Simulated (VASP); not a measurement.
# HfH2 (Cm) in VASP: notebook, part 2 of 2

VASP 6.6.1.

## 3. Electric field gradients, LDA (shortest bond scaled by 0.9)

INCAR

```
SYSTEM = HfH2
ALGO = Normal
EDIFF = 1E-8
ENCUT = 520
ISIF = 2
ISMEAR = -1
LASPH = .TRUE.
LCHARG = .FALSE.
LEFG = .TRUE.
LREAL = .FALSE.
LWAVE = .FALSE.
NBANDS = 13
NELM = 60
PREC = Accurate
SIGMA = 0.05
```

KPOINTS

```
k-points
0
G
  11 11 11
  0 0 0
```

POSCAR

```
HfH2
1.0
   -1.7307056792      1.7307056792      2.1447997069
    1.7307056792     -1.7307056792      2.1447997069
    1.7307056792      1.7307056792     -2.1447997069
Hf H
1 2
Direct
   -0.0375000000     -0.0125000000     -0.0250000000
    0.2875000000      0.7625000000      0.5250000000
    0.7500000000      0.2500000000      0.5000000000
```

Potentials or basis: VASP PAW LDA potentials, release 64 (Hf_pv, H).

Started as:

```sh
$ cat potpaw_LDA.64/Hf_pv/POTCAR potpaw_LDA.64/H/POTCAR > POTCAR
$ mpirun -np 1 vasp_std > vasp.out
```

OUTCAR:

```text
SYSTEM = HfH2
   EDIFF = 1E-8
   ENCUT = 520
   ISIF = 2
   ISMEAR = -1
   LASPH = .TRUE.
   LREAL = .FALSE.
   NELM = 60
   PREC = Accurate

 ion  position               nearest neighbor table
   1  0.962  0.987  0.975-   2 1.83   3 1.99   3 2.01   3 2.01   2 2.10   2 2.10   2 2.13   3 2.14

   2  0.288  0.763  0.525-   1 1.83   1 2.10   1 2.10   1 2.13
   3  0.750  0.250  0.500-   1 1.99   1 2.01   1 2.01   1 2.14

  LATTYP: Found a body centered tetragonal cell.
 ALAT       =     3.4614113584
 C/A-ratio  =     1.2392631125

  Lattice vectors:

 A1 = (  -1.7307056792,   1.7307056792,   2.1447997069)
 A2 = (   1.7307056792,  -1.7307056792,   2.1447997069)
 A3 = (   1.7307056792,   1.7307056792,  -2.1447997069)

Analysis of symmetry for initial positions (statically):
=====================================================================
 Subroutine PRICEL returns:
 Original cell was already a primitive cell.

 Routine SETGRP: Setting up the symmetry group for a
 body centered tetragonal supercell.

 Subroutine GETGRP returns: Found  2 space group operations
 (whereof  2 operations were pure point group operations)
 out of a pool of 16 trial point group operations.

The static configuration has the point symmetry C_1h.

Analysis of symmetry for dynamics (positions and initial velocities):
=====================================================================
 Subroutine PRICEL returns:
 Original cell was already a primitive cell.

 Routine SETGRP: Setting up the symmetry group for a
 body centered tetragonal supercell.

 Subroutine GETGRP returns: Found  2 space group operations
 (whereof  2 operations were pure point group operations)
 out of a pool of 16 trial point group operations.

[... 539 lines left out ...]

 [... further k-points ...]

------------------------ aborting loop because EDIFF is reached ----------------------------------------

  FORCE on cell =-STRESS in cart. coord.  units (eV):
  Direction    XX          YY          ZZ          XY          YZ          ZX
  --------------------------------------------------------------------------------------
  -------------------------------------------------------------------------------------
  Total       -1.0317051      0.0969744     -0.5425199      0.0000000      0.8280494      0.0000000
  in kB      -64.3239933      6.0460884    -33.8246328      0.0000000     51.6266169      0.0000000
  external PRESSURE =     -30.7008459 kB  Pullay stress =       0.0000000 kB

 VOLUME and BASIS-vectors are now :
 -----------------------------------------------------------------------------
  energy-cutoff  :      520.00
  volume of cell :       25.70
      direct lattice vectors                 reciprocal lattice vectors
    -1.730705679  1.730705679  2.144799707     0.000000000  0.288899497  0.233122001
     1.730705679 -1.730705679  2.144799707     0.288899497  0.000000000  0.233122001
     1.730705679  1.730705679 -2.144799707     0.288899497  0.288899497  0.000000000

 POSITION                                       TOTAL-FORCE (eV/Angst)
 -----------------------------------------------------------------------------------
      1.73071      1.64417      2.09118         0.000000      1.422410      1.022052
      1.73071      0.08654      1.12602        -0.000000     -1.202703     -0.864485
     -0.00000      1.73071      1.07240        -0.000000     -0.219707     -0.157567
 -----------------------------------------------------------------------------------
    total drift:                               -0.000000      0.000127      0.000132

  FREE ENERGIE OF THE ION-ELECTRON SYSTEM (eV)
  ---------------------------------------------------
  free  energy   TOTEN  =       -19.3399061054 eV

  energy  without entropy=      -19.3354300871  energy(sigma->0) =      -19.33766810

 Electric field gradients (V/A^2)
---------------------------------------------------------------------
 ion       V_xx      V_yy      V_zz      V_xy      V_xz      V_yz
---------------------------------------------------------------------
   1      37.576    -8.187   -29.389    -0.000    -0.000   -40.025
   2      -3.316     3.604    -0.287     0.000     0.000     4.765
   3       1.284    -1.047    -0.237     0.001     0.001    -1.903
---------------------------------------------------------------------

 Electric field gradients after diagonalization (V/A^2)
 (convention: |V_zz| > |V_xx| > |V_yy|)
----------------------------------------------------------------------
 ion       V_xx      V_yy      V_zz     asymmetry (V_yy - V_xx)/ V_zz
----------------------------------------------------------------------
   1      37.576    22.617   -60.193       0.249
   2      -3.489    -3.316     6.806       0.025
   3       1.303     1.284    -2.588       0.007
----------------------------------------------------------------------

           NMR quadrupolar parameters

 Cq : quadrupolar parameter    Cq=e*Q*V_zz/h
 eta: asymmetry parameters     (V_yy - V_xx)/ V_zz
 Q  : nuclear electric quadrupole moment in mb (millibarn)
----------------------------------------------------------------------
 ion       Cq(MHz)       eta       Q (mb)
----------------------------------------------------------------------
   1      -0.146       0.249       1.000
   2       0.016       0.025       1.000
   3      -0.006       0.007       1.000
----------------------------------------------------------------------
```

OSZICAR:

```text
N       E                     dE             d eps       ncg     rms          rms(c)
DAV:   1     0.145021319662E+02    0.14502E+02   -0.63636E+03  9548   0.857E+02
DAV:   2    -0.197423601117E+02   -0.34244E+02   -0.32989E+02 11694   0.182E+02
DAV:   3    -0.205433746731E+02   -0.80101E+00   -0.79816E+00 11969   0.194E+01
DAV:   4    -0.205464537614E+02   -0.30791E-02   -0.30788E-02 10941   0.149E+00
DAV:   5    -0.205464727179E+02   -0.18956E-04   -0.18955E-04 12275   0.995E-02    0.504E+01
DAV:   6    -0.195718040060E+02    0.97467E+00   -0.63411E-01 10471   0.617E+00    0.317E+01
DAV:   7    -0.193798768449E+02    0.19193E+00   -0.85894E-01 10806   0.689E+00    0.520E+00
DAV:   8    -0.193413347618E+02    0.38542E-01   -0.15403E-01 10341   0.313E+00    0.185E+00
DAV:   9    -0.193398690154E+02    0.14657E-02   -0.10479E-02 11641   0.778E-01    0.225E-01
DAV:  10    -0.193399381431E+02   -0.69128E-04   -0.91302E-04 11377   0.209E-01    0.317E-01
DAV:  11    -0.193399058289E+02    0.32314E-04   -0.68133E-05 10896   0.656E-02    0.199E-02
DAV:  12    -0.193399061058E+02   -0.27695E-06   -0.49206E-06 11767   0.173E-02    0.602E-03
DAV:  13    -0.193399061054E+02    0.44042E-09   -0.31717E-08 11322   0.151E-03
   1 F= -.19339906E+02 E0= -.19337668E+02  d E =-.447602E-02
```

stdout:

```text
POSCAR found type information on POSCAR HfH
 POSCAR found :  2 types and       3 ions
 scaLAPACK will be used
 LDA part: xc-table for (Slater(with rela. corr.)+CA(PZ))
 , standard interpolation
 POSCAR, INCAR and KPOINTS ok, starting setup
 FFT: planning ... GRIDC
 FFT: planning ... GRID_SOFT
 FFT: planning ... GRID
 WAVECAR not read
 entering main loop
ion   1

ion   2

ion   3
```

It took 1.8 min on 1 thread of Oxide Virtual Turin-like, shared host; peak memory 0.2 GiB.

What came out:

* Free energy: -19.3399 eV
* Pressure: -3.1 GPa
* Largest force: 1.752 eV/Å
* Band gap on the k mesh: zero (band 6 reaches 5.75 eV, above the bottom of band 7 at 5.04 eV)

Forces on the atoms (eV/Å):
```
Hf   0.000  1.422  1.022
H    0.000 -1.203 -0.864
H    0.000 -0.220 -0.158
```

Stress tensor (GPa, compression positive):
```
-6.43  0.00  0.00
 0.00  0.60  5.16
 0.00  5.16 -3.38
```

Levels at points of the mesh, in eV from the Fermi level:
```tsv
k point	band 2	band 3	band 4	band 5	band 6	band 7	band 8	band 9	band 10	band 11
(0.00, 0.00, 0.00)	-30.67	-30.61	-11.26	-1.98	-0.46	0.04	0.86	1.79	3.26	11.29
```

Electric field gradients, principal values (V/Å²):
| atom | least | middle | greatest (by size) |
| --- | --- | --- | --- |
| 1 Hf | 22.617 | 37.576 | -60.193 |
| 2 H | -3.316 | -3.489 | 6.806 |
| 3 H | 1.284 | 1.303 | -2.588 |

Caveat: the cell differs from its parent crystal (shortest bond scaled by 0.9); without QUAD_EFG the Cq values of the log hold for a quadrupole moment of 1 mb, not for the nuclei; spin-orbit coupling is left out, which moves the levels of the heavy elements; forces of over 1 eV/Å act on the atoms, so gaps and moduli don't describe the material at rest.
